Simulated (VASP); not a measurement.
# Al (Fm-3m) in VASP: single point with PBE

Aim: the single point of Al with PBE.

All numbers are computed with VASP 6.6.1; they aren't measurements. Logs are shortened: lines on timing, memory, paths and dates and some standing lists are left out, and cuts for length are marked.

### Step 1. The cell of the first run

Symmetry: Fm-3m, No. 225, cubic system. The conventional cell has a = 4.040 Å, b = 4.040 Å, c = 4.040 Å, α = 90.00°, β = 90.00°, γ = 90.00°. Within 3.8 Å of Al (site symmetry m-3m) lie 12 Al at 2.86 Å.

### Step 2. Single point, PBE

INCAR

```
SYSTEM = Al
PREC = Accurate
ENCUT = 500
EDIFF = 1E-6
ISMEAR = 0
SIGMA = 0.1
LREAL = .False.
LASPH = .True.
NELM = 120
ALGO = Normal
ISIF = 2
LWAVE = .False.
LCHARG = .False.
GGA = PE
NBANDS = 8
GGA_COMPAT = .False.
```

KPOINTS

```
Automatic mesh
0
Gamma
  26 26 26
  0 0 0
```

POSCAR

```
Al
1.0
    0.0000000000      2.0199475006      2.0199475006
    2.0199475006      0.0000000000      2.0199475006
    2.0199475006      2.0199475006      0.0000000000
Al
1
Direct
    0.0000000000      0.0000000000      0.0000000000
```

Potentials or basis: VASP PAW PBE potentials, release 64 (Al).

Run with:

```console
cat potpaw_PBE.64/Al/POTCAR > POTCAR
mpirun -np 1 vasp_std > vasp.out
```

OUTCAR:

```text
SYSTEM = Al
   PREC = Accurate
   ENCUT = 500
   EDIFF = 1E-6
   ISMEAR = 0
   LREAL = .False.
   LASPH = .True.
   NELM = 120
   ISIF = 2
   GGA = PE

 ion  position               nearest neighbor table
   1  0.000  0.000  0.000-

  LATTYP: Found a face centered cubic cell.
 ALAT       =     4.0398950012

  Lattice vectors:

 A1 = (   0.0000000000,   2.0199475006,   2.0199475006)
 A2 = (   2.0199475006,   0.0000000000,   2.0199475006)
 A3 = (   2.0199475006,   2.0199475006,   0.0000000000)

Analysis of symmetry for initial positions (statically):
=====================================================================
 Subroutine PRICEL returns:
 Original cell was already a primitive cell.

 Routine SETGRP: Setting up the symmetry group for a
 face centered cubic supercell.

 Subroutine GETGRP returns: Found 48 space group operations
 (whereof 48 operations were pure point group operations)
 out of a pool of 48 trial point group operations.

The static configuration has the point symmetry O_h .

Analysis of symmetry for dynamics (positions and initial velocities):
=====================================================================
 Subroutine PRICEL returns:
 Original cell was already a primitive cell.

 Routine SETGRP: Setting up the symmetry group for a
 face centered cubic supercell.

 Subroutine GETGRP returns: Found 48 space group operations
 (whereof 48 operations were pure point group operations)
 out of a pool of 48 trial point group operations.

The dynamic configuration has the point symmetry O_h .

 Subroutine INISYM returns: Found 48 space group operations
 (whereof 48 operations are pure point group operations),
 and found     1 'primitive' translations

----------------------------------------------------------------------------------------

                                     Primitive cell

  volume of cell :      16.4835

  direct lattice vectors                    reciprocal lattice vectors
     0.000000000  2.019947501  2.019947501    -0.247531186  0.247531186  0.247531186
     2.019947501  0.000000000  2.019947501     0.247531186 -0.247531186  0.247531186
     2.019947501  2.019947501  0.000000000     0.247531186  0.247531186 -0.247531186

  length of vectors
     2.856637151  2.856637151  2.856637151     0.428736590  0.428736590  0.428736590

  position of ions in fractional coordinates (direct lattice)
     0.000000000  0.000000000  0.000000000

  ion indices of the primitive-cell ions
   primitive index   ion index
                 1           1

----------------------------------------------------------------------------------------

 KPOINTS: Automatic mesh

Automatic generation of k-mesh.
 Grid dimensions read from file:
 generate k-points for:   26   26   26

 Generating k-lattice:

  Cartesian coordinates                     Fractional coordinates (reciprocal lattice)
    -0.009520430  0.009520430  0.009520430     0.038461538  0.000000000  0.000000000
     0.009520430 -0.009520430  0.009520430     0.000000000  0.038461538  0.000000000
     0.009520430  0.009520430 -0.009520430     0.000000000  0.000000000  0.038461538

  Length of vectors
     0.016489869  0.016489869  0.016489869

  Shift w.r.t. Gamma in fractional coordinates (k-lattice)
     0.000000000  0.000000000  0.000000000

 Subroutine IBZKPT returns following result:
 ===========================================

 Found    511 irreducible k-points:

 Following reciprocal coordinates:
            Coordinates               Weight
  0.000000  0.000000  0.000000      1.000000
  0.038462  0.000000  0.000000      8.000000
  0.076923  0.000000  0.000000      8.000000
  0.115385  0.000000  0.000000      8.000000
  0.153846  0.000000  0.000000      8.000000
  0.192308  0.000000  0.000000      8.000000
[... 16 lines left out ...]
  0.346154  0.038462  0.000000     24.000000
  0.384615  0.038462  0.000000     24.000000
 [... further k-points ...]
   k-points           NKPTS =    511   k-points in BZ     NKDIM =    511   number of bands    NBANDS=      8
   number of dos      NEDOS =    301   number of ions     NIONS =      1
   total plane-waves  NPLWV =  13824
   dimension x,y,z NGX =    24 NGY =   24 NGZ =   24
   dimension x,y,z NGXF=    48 NGYF=   48 NGZF=   48
   ions per type =               1
   NGX,Y,Z   is equivalent  to a cutoff of  13.97, 13.97, 13.97 a.u.
   NGXF,Y,Z  is equivalent  to a cutoff of  27.93, 27.93, 27.93 a.u.
 SYSTEM =  Al
   PREC   = accura    normal or accurate (medium, high low for compatibility)
   ISTART =      0    job   : 0-new  1-cont  2-samecut
   ICHARG =      2    charge: 1-file 2-atom 10-const
   ISPIN  =      1    spin polarized calculation?
   LNONCOLLINEAR =      F non collinear calculations
   LSORBIT =      F    spin-orbit coupling
   LASPH  =      T    aspherical Exc in radial PAW
   ENCUT  =  500.0 eV  36.75 Ry    6.06 a.u.   5.21  5.21  5.21*2*pi/ulx,y,z
   NELM   =    120;   NELMIN=  2; NELMDL= -5     # of ELM steps
   EDIFF  = 0.1E-05   stopping-criterion for ELM
   LREAL  =      F    real-space projection
   EDIFFG = 0.1E-04   stopping-criterion for IOM
   NSW    =      0    number of steps for IOM
   IBRION =     -1    ionic relax: 0-MD 1-quasi-New 2-CG
   NFREE  =      0    steps in history (QN), initial steepest desc. (CG)
   ISIF   =      2    stress and relaxation
   ISYM   =      2    0-nonsym 1-usesym 2-fastsym
   POTIM  = 0.5000    time-step for ionic-motion
   TEBEG  =    0.0;   TEEND  =   0.0 temperature during run
   PSTRESS=    0.0 pullay stress
   NELECT =       3.0000    total number of electrons
   NUPDOWN=      -1.0000    fix difference up-down
   EMIN   =  10.00;   EMAX   =-10.00  energy-range for DOS
   EFERMI =   0.00;   METHOD = LEGACY
   ISMEAR =     0;   SIGMA  =   0.10  broadening in eV -4-tet -1-fermi 0-gaus
   EFERMI_NEDOS =   21; number of points for ismear=-14 and -15
   IALGO  =     38    algorithm
   IMIX   =      4    mixing-type and parameters
     AMIX     =   0.40;   BMIX     =  1.00
     AMIX_MAG =   1.60;   BMIX_MAG =  1.00
  volume/ion in A,a.u.               =      16.48       111.24
  Fermi-wavevector in a.u.,A,eV,Ry     =   0.927752  1.753197 11.710854  0.860724
  Thomas-Fermi vector in A             =   2.053855
   LORBIT       =      0    0 simple, 1 ext, 2 COOP (PROOUT), +10 PAW based schemes
   GGA     = PE    functional components
   LHFCALC =     F    Hartree Fock is set to
   AEXX    =    0.0000 exact exchange contribution
   IVDW    =     0    specifies the selected vdW correction
   LEPSILON=     F    determine dielectric tensor
   LRPA    =     F    only Hartree local field effects (RPA)
 non-spin polarized calculation
 Gauss-broadening in eV      SIGMA  =   0.10
  energy-cutoff  :      500.00
  volume of cell :       16.48
 maximum number of plane-waves:       444
 NGX is ok and might be reduce to    24

 number of electron       3.0000000 magnetization

 Free energy of the ion-electron system (eV)
  ---------------------------------------------------
  ext. energy  EPLUGINS =         0.00000000
  ---------------------------------------------------
  free energy    TOTEN  =        -3.74813777 eV

  energy without entropy =       -3.74619211  energy(sigma->0) =       -3.74716494

 E-fermi :   8.0228     XC(G=0): -10.2002

 val. band max:        8.0186626436   @ k =  -0.3077   0.1923   0.0000
 cond. band min:       8.0249229216   @ k =  -0.2692   0.2692   0.0769
 fundamental gap:      0.0062602780
 Fermi energy:         8.0228398434

 k-point     1 :       0.0000    0.0000    0.0000
  band No.  band energies     occupation
      1      -3.1307      2.00000
      2      20.6355      0.00000
      3      20.6355      0.00000
      4      20.6355      0.00000
      5      22.1349      0.00000
      6      22.1349      0.00000
      7      22.1349      0.00000
      8      24.4837      0.00000

 k-point     2 :       0.0385    0.0000    0.0000
  band No.  band energies     occupation
      1      -3.0905      2.00000
      2      19.7516      0.00000
      3      20.4671      0.00000
      4      20.4671      0.00000
      5      22.3663      0.00000
      6      22.3663      0.00000
      7      22.5575      0.00000
      8      24.9160      0.00000

 k-point     3 :       0.0769    0.0000    0.0000
  band No.  band energies     occupation
      1      -2.9698      2.00000
      2      18.2774      0.00000
      3      20.1277      0.00000
      4      20.1277      0.00000
      5      22.7877      0.00000
      6      22.8902      0.00000
      7      22.8902      0.00000
      8      26.0767      0.00000

 k-point     4 :       0.1154    0.0000    0.0000
  band No.  band energies     occupation
      1      -2.7689      2.00000
      2      16.7210      0.00000
      3      19.7754      0.00000
      4      19.7754      0.00000
      5      22.7616      0.00000
      6      23.5212      0.00000
      7      23.5212      0.00000
      8      25.8579      0.00000

 k-point     5 :       0.1538    0.0000    0.0000
  band No.  band energies     occupation
      1      -2.4881      2.00000
      2      15.1678      0.00000
      3      19.4609      0.00000
      4      19.4609      0.00000
      5      22.6504      0.00000
      6      24.0336      0.00000
      7      24.0336      0.00000
      8      25.3066      0.00000
[... 177 lines left out ...]
 k-point    22 :       0.3077    0.0385    0.0000
  band No.  band energies     occupation
      1      -0.7488      2.00000
      2       9.8619      0.00000
      3      18.0464      0.00000
      4      19.1799      0.00000
      5      20.9511      0.00000
      6      22.8102      0.00000
      7      22.8112      0.00000
      8      26.1857      0.00000

 k-point    23 :       0.3462    0.0385    0.0000
  band No.  band energies     occupation
      1      -0.1037      2.00000
      2       8.5385      0.00000
      3      18.0188      0.00000
      4      19.1594      0.00000
      5      20.3267      0.00000
      6      22.2032      0.00000
      7      22.8312      0.00000
      8      25.6348      0.00000

 k-point    24 :       0.3846    0.0385    0.0000
  band No.  band energies     occupation
      1       0.6171      2.00000
      2       7.2783      2.00000
      3      18.0587      0.00000
      4      19.2052      0.00000
      5      19.7649      0.00000
      6      21.6540      0.00000
      7      22.9147      0.00000
      8      25.0667      0.00000

 [... further k-points ...]

------------------------ aborting loop because EDIFF is reached ----------------------------------------

  FORCE on cell =-STRESS in cart. coord.  units (eV):
  Direction    XX          YY          ZZ          XY          YZ          ZX
  --------------------------------------------------------------------------------------
  -------------------------------------------------------------------------------------
  Total        0.0014984      0.0014984      0.0014984     -0.0000000      0.0000000     -0.0000000
  in kB        0.1456417      0.1456417      0.1456417     -0.0000000      0.0000000     -0.0000000
  external PRESSURE =       0.1456417 kB  Pullay stress =       0.0000000 kB

 VOLUME and BASIS-vectors are now :
 -----------------------------------------------------------------------------
  energy-cutoff  :      500.00
  volume of cell :       16.48
      direct lattice vectors                 reciprocal lattice vectors
     0.000000000  2.019947501  2.019947501    -0.247531186  0.247531186  0.247531186
     2.019947501  0.000000000  2.019947501     0.247531186 -0.247531186  0.247531186
     2.019947501  2.019947501  0.000000000     0.247531186  0.247531186 -0.247531186

 POSITION                                       TOTAL-FORCE (eV/Angst)
 -----------------------------------------------------------------------------------
      0.00000      0.00000      0.00000         0.000000     -0.000000      0.000000
 -----------------------------------------------------------------------------------
    total drift:                               -0.000000      0.000000      0.000000

  FREE ENERGIE OF THE ION-ELECTRON SYSTEM (eV)
  ---------------------------------------------------
  free  energy   TOTEN  =        -3.7481377724 eV

  energy  without entropy=       -3.7461921099  energy(sigma->0) =       -3.74716494
```

Run time: 35 s. Hardware: 1 thread of Intel Xeon (Emerald Rapids), shared host; peak memory 0.18 GiB.

Results:

```yaml
Free_energy: -3.7481 eV
Pressure: 0.0 GPa
Band_gap_on_the_k_mesh: zero (an odd number of electrons rules out a gap without spin polarisation)
```
